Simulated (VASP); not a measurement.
# GaSe (P6_3/mmc) in VASP: notebook

Runs on GaSe. Level: PBE. Tasks: single point.

All numbers are computed with VASP 6.6.1; they aren't measurements. Logs are shortened: lines on timing, memory, paths and dates and some standing lists are left out, and cuts for length are marked.

### Step 1. The cell of the first run

The structure is hexagonal, space group P6_3/mmc (No. 194). The conventional cell has a = 3.750 Å, b = 3.750 Å, c = 16.398 Å, α = 90.00°, β = 90.00°, γ = 120.00°. Within 3.3 Å of Ga (site symmetry 3m) lie 3 Se at 2.54 Å and 3 Ga at 3.26 Å. Within 3.3 Å of Se (site symmetry 3m) lie 3 Ga at 2.54 Å and 1 Se at 3.12 Å.

### Step 2. Single point, PBE (z stretched by +3 %, then relaxed in part)

File INCAR:

```
PREC     = Accurate       # precision mode
ENCUT    = 500            # plane-wave cutoff, eV
EDIFF    = 1E-6           # SCF threshold, eV
ISMEAR   = -1             # smearing method
SIGMA    = 0.05           # smearing width, eV
LREAL    = F              # projectors in reciprocal space
LASPH    = T              # aspherical terms in the spheres
NELM     = 120            # most SCF steps
ALGO     = Normal         # electronic algorithm
ISIF     = 2              # what is computed and relaxed
LWAVE    = F              # write WAVECAR
LCHARG   = F              # write CHGCAR
GGA      = PE             # functional
NBANDS   = 48             # bands
GGA_COMPAT= F
```

File KPOINTS:

```
Automatic mesh
0
Gamma
  14 14 3
```

File POSCAR:

```
GaSe
1.0
    3.7500020507      0.0000000000      0.0000000000
   -1.8750010253      3.2475970401      0.0000000000
    0.0000000000      0.0000000000     16.3976000000
Ga Se
4 4
Direct
    0.3333333333      0.6666666667      0.9256520480
    0.6666666667      0.3333333333      0.4256520480
    0.3333333333      0.6666666667      0.5743479520
    0.6666666667      0.3333333333      0.0743479520
    0.3333333333      0.6666666667      0.1548874897
    0.6666666667      0.3333333333      0.6548874897
    0.3333333333      0.6666666667      0.3451125103
    0.6666666667      0.3333333333      0.8451125103
```

Potentials or basis: VASP PAW PBE potentials, release 64 (Ga_d, Se).

The run is started by

```sh
$ cat potpaw_PBE.64/Ga_d/POTCAR potpaw_PBE.64/Se/POTCAR > POTCAR
$ mpirun -np 1 vasp_std > vasp.out
```

OUTCAR:

```text
PREC = Accurate
   ENCUT = 500
   EDIFF = 1E-6
   ISMEAR = -1
   LREAL = F
   LASPH = T
   NELM = 120
   ISIF = 2
   GGA = PE

 ion  position               nearest neighbor table
   1  0.333  0.667  0.926-   8 2.54   8 2.54   8 2.54
   2  0.667  0.333  0.426-   7 2.54   7 2.54   7 2.54
   3  0.333  0.667  0.574-   6 2.54   6 2.54   6 2.54
   4  0.667  0.333  0.074-   5 2.54   5 2.54   5 2.54
   5  0.333  0.667  0.155-   4 2.54   4 2.54   4 2.54
   6  0.667  0.333  0.655-   3 2.54   3 2.54   3 2.54
   7  0.333  0.667  0.345-   2 2.54   2 2.54   2 2.54
   8  0.667  0.333  0.845-   1 2.54   1 2.54   1 2.54

  LATTYP: Found a hexagonal cell.
 ALAT       =     3.7500020507
 C/A-ratio  =     4.3726909421

  Lattice vectors:

 A1 = (   3.7500020507,   0.0000000000,   0.0000000000)
 A2 = (  -1.8750010253,   3.2475970401,   0.0000000000)
 A3 = (   0.0000000000,   0.0000000000,  16.3976000000)

Analysis of symmetry for initial positions (statically):
=====================================================================
 Subroutine PRICEL returns:
 Original cell was already a primitive cell.

 Routine SETGRP: Setting up the symmetry group for a
 hexagonal supercell.

 Subroutine GETGRP returns: Found 24 space group operations
 (whereof 12 operations were pure point group operations)
 out of a pool of 24 trial point group operations.

The static configuration has the point symmetry D_3d.
 The point group associated with its full space group is D_6h.

Analysis of symmetry for dynamics (positions and initial velocities):
=====================================================================
 Subroutine PRICEL returns:
 Original cell was already a primitive cell.

 Routine SETGRP: Setting up the symmetry group for a
 hexagonal supercell.

 Subroutine GETGRP returns: Found 24 space group operations
 (whereof 12 operations were pure point group operations)
 out of a pool of 24 trial point group operations.

The dynamic configuration has the point symmetry D_3d.
 The point group associated with its full space group is D_6h.

 Subroutine INISYM returns: Found 24 space group operations
 (whereof 12 operations are pure point group operations),
 and found     1 'primitive' translations

[... 100 lines left out ...]
   ISPIN  =      1    spin polarized calculation?
   LNONCOLLINEAR =      F non collinear calculations
   LSORBIT =      F    spin-orbit coupling
   LASPH  =      T    aspherical Exc in radial PAW
   ENCUT  =  500.0 eV  36.75 Ry    6.06 a.u.   6.84  6.84 29.90*2*pi/ulx,y,z
   NELM   =    120;   NELMIN=  2; NELMDL= -5     # of ELM steps
   EDIFF  = 0.1E-05   stopping-criterion for ELM
   LREAL  =      F    real-space projection
   EDIFFG = 0.1E-04   stopping-criterion for IOM
   NSW    =      0    number of steps for IOM
   IBRION =     -1    ionic relax: 0-MD 1-quasi-New 2-CG
   NFREE  =      0    steps in history (QN), initial steepest desc. (CG)
   ISIF   =      2    stress and relaxation
   ISYM   =      2    0-nonsym 1-usesym 2-fastsym
   POTIM  = 0.5000    time-step for ionic-motion
   TEBEG  =    0.0;   TEEND  =   0.0 temperature during run
   PSTRESS=    0.0 pullay stress
   NELECT =      76.0000    total number of electrons
   NUPDOWN=      -1.0000    fix difference up-down
   EMIN   =  10.00;   EMAX   =-10.00  energy-range for DOS
   EFERMI =   0.00;   METHOD = LEGACY
   ISMEAR =    -1;   SIGMA  =   0.05  broadening in eV -4-tet -1-fermi 0-gaus
   EFERMI_NEDOS =   21; number of points for ismear=-14 and -15
   IALGO  =     38    algorithm
   IMIX   =      4    mixing-type and parameters
     AMIX     =   0.40;   BMIX     =  1.00
     AMIX_MAG =   1.60;   BMIX_MAG =  1.00
  volume/ion in A,a.u.               =      24.96       168.45
  Fermi-wavevector in a.u.,A,eV,Ry     =   1.186373  2.241921 19.149952  1.407482
  Thomas-Fermi vector in A             =   2.322547
   LORBIT       =      0    0 simple, 1 ext, 2 COOP (PROOUT), +10 PAW based schemes
   GGA     = PE    functional components
   LHFCALC =     F    Hartree Fock is set to
   AEXX    =    0.0000 exact exchange contribution
   IVDW    =     0    specifies the selected vdW correction
   LEPSILON=     F    determine dielectric tensor
   LRPA    =     F    only Hartree local field effects (RPA)
 non-spin polarized calculation
  energy-cutoff  :      500.00
  volume of cell :      199.70
 maximum number of plane-waves:      5102
 NGX is ok and might be reduce to    28

 number of electron      76.0000027 magnetization

 Free energy of the ion-electron system (eV)
  ---------------------------------------------------
  ext. energy  EPLUGINS =         0.00000000
  ---------------------------------------------------
  free energy    TOTEN  =       -27.27088743 eV

  energy without entropy =      -27.22858886  energy(sigma->0) =      -27.24973815

 E-fermi :   3.1667     XC(G=0):  -9.2896

 val. band max:        3.1483090807   @ k =   0.3571   0.1429   0.0000
 cond. band min:       3.1855429472   @ k =   0.4286   0.0714   0.3333
 fundamental gap:      0.0372338666
 Fermi energy:         3.1666866389

 k-point     1 :       0.0000    0.0000    0.0000
  band No.  band energies     occupation
      1     -11.5801      2.00000
      2     -11.5775      2.00000
      3     -11.5775      2.00000
      4     -11.5775      2.00000
      5     -11.5775      2.00000
      6     -11.5754      2.00000
[... 1213 lines left out ...]
     47       8.6030      0.00000
     48       8.7047      0.00000

 [... further k-points ...]
[... 5 lines left out ...]
  --------------------------------------------------------------------------------------
  -------------------------------------------------------------------------------------
  Total        1.6169159      1.6169159     -1.3034744      0.0000000      0.0000000      0.0000000
  in kB       12.9725122     12.9725122    -10.4577721      0.0000000      0.0000000      0.0000000
  external PRESSURE =       5.1624174 kB  Pullay stress =       0.0000000 kB

 VOLUME and BASIS-vectors are now :
 -----------------------------------------------------------------------------
  energy-cutoff  :      500.00
  volume of cell :      199.70
      direct lattice vectors                 reciprocal lattice vectors
     3.750002051  0.000000000  0.000000000     0.266666521  0.153959988  0.000000000
    -1.875001025  3.247597040  0.000000000     0.000000000  0.307919975  0.000000000
     0.000000000  0.000000000 16.397600000     0.000000000  0.000000000  0.060984534

 POSITION                                       TOTAL-FORCE (eV/Angst)
 -----------------------------------------------------------------------------------
     -0.00000      2.16506     15.17847        -0.000000     -0.000000      0.032681
      1.87500      1.08253      6.97967        -0.000000     -0.000000      0.032681
     -0.00000      2.16506      9.41793         0.000000      0.000000     -0.032681
      1.87500      1.08253      1.21913        -0.000000      0.000000     -0.032681
     -0.00000      2.16506      2.53978         0.000000      0.000000      0.038018
      1.87500      1.08253     10.73858         0.000000      0.000000      0.038018
     -0.00000      2.16506      5.65902         0.000000      0.000000     -0.038018
      1.87500      1.08253     13.85782        -0.000000      0.000000     -0.038018
 -----------------------------------------------------------------------------------
    total drift:                               -0.000000      0.000000      0.000000

  FREE ENERGIE OF THE ION-ELECTRON SYSTEM (eV)
  ---------------------------------------------------
  free  energy   TOTEN  =       -27.2708874338 eV

  energy  without entropy=      -27.2285888646  energy(sigma->0) =      -27.24973815
```

Run time: 13 min. Hardware: 1 thread of Oxide Virtual Turin-like, shared host; peak memory 0.46 GiB.

Results:

```
Free energy            : -27.2709 eV
Pressure               : 0.5 GPa
Largest force          : 0.038 eV/Å
Band gap on the k mesh : zero (bands 38 and 39 overlap by 1.20 eV)
```

Forces on the atoms (eV/Å):
```
Ga   0.000  0.000  0.033
Ga   0.000  0.000  0.033
Ga   0.000  0.000 -0.033
Ga   0.000  0.000 -0.033
Se   0.000  0.000  0.038
Se   0.000  0.000  0.038
Se   0.000  0.000 -0.038
Se   0.000  0.000 -0.038
```

Caveat: the cell differs from its parent crystal (z stretched by +3 %, then relaxed in part).

### Step 3. Single point, PBE (25.20 Å³/atom)

This run uses another cell than the first one, of 25.20 Å³/atom.

File INCAR:

```
ALGO = Normal
EDIFF = 1E-6
ENCUT = 500
GGA = PE
GGA_COMPAT = False
ISIF = 2
ISMEAR = -1
LASPH = True
LCHARG = False
LREAL = False
LWAVE = False
NBANDS = 48
NELM = 120
PREC = Accurate
SIGMA = 0.05
```

File KPOINTS:

```
k-points
0
Gamma
  14 14 3
```

File POSCAR:

```
GaSe
1.0
    3.7993498420      0.0000000000      0.0000000000
   -1.8996749210      3.2903334810      0.0000000000
    0.0000000000      0.0000000000     16.1294977088
Ga Se
4 4
Direct
    0.3333333333      0.6666666667      0.9256880015
    0.6666666667      0.3333333333      0.4256880015
    0.3333333333      0.6666666667      0.5743119985
    0.6666666667      0.3333333333      0.0743119985
    0.3333333333      0.6666666667      0.1557246924
    0.6666666667      0.3333333333      0.6557246924
    0.3333333333      0.6666666667      0.3442753076
    0.6666666667      0.3333333333      0.8442753076
```

Potentials or basis: VASP PAW PBE potentials, release 64 (Ga_d, Se).

The run is started by

```sh
$ cat potpaw_PBE.64/Ga_d/POTCAR potpaw_PBE.64/Se/POTCAR > POTCAR
$ mpirun -np 1 vasp_std > vasp.out
```

It took 10 min on 1 thread of Oxide Virtual Turin-like, shared host; peak memory 0.47 GiB.

Results (log left out):

* Free energy: -27.3191 eV
* Pressure: -0.1 GPa
* Largest force: 0.034 eV/Å
* Band gap on the k mesh: zero (bands 38 and 39 overlap by 1.35 eV)

Forces in eV/Å, atoms in the order of the input:
```
Ga   0.000  0.000  0.020
Ga   0.000  0.000  0.020
Ga   0.000  0.000 -0.020
Ga   0.000  0.000 -0.020
Se   0.000  0.000  0.034
Se   0.000  0.000  0.034
Se   0.000  0.000 -0.034
Se   0.000  0.000 -0.034
```

Stress tensor (GPa, compression positive):
```
 0.27  0.00  0.00
 0.00  0.27  0.00
 0.00  0.00 -0.92
```

Levels at points of the mesh, in eV from the Fermi level:
```
           k point  band 35  band 36  band 37  band 38  band 39  band 40  band 41  band 42
(0.00, 0.00, 0.00)    -1.00    -0.89    -0.89     0.34     0.72     1.62     2.07     2.45
(0.50, 0.00, 0.00)    -2.00    -1.99    -1.32    -1.10    -0.33     0.43     1.47     2.16
```

The gap in the log of VASP goes by the Fermi energy; the results here count the filled bands.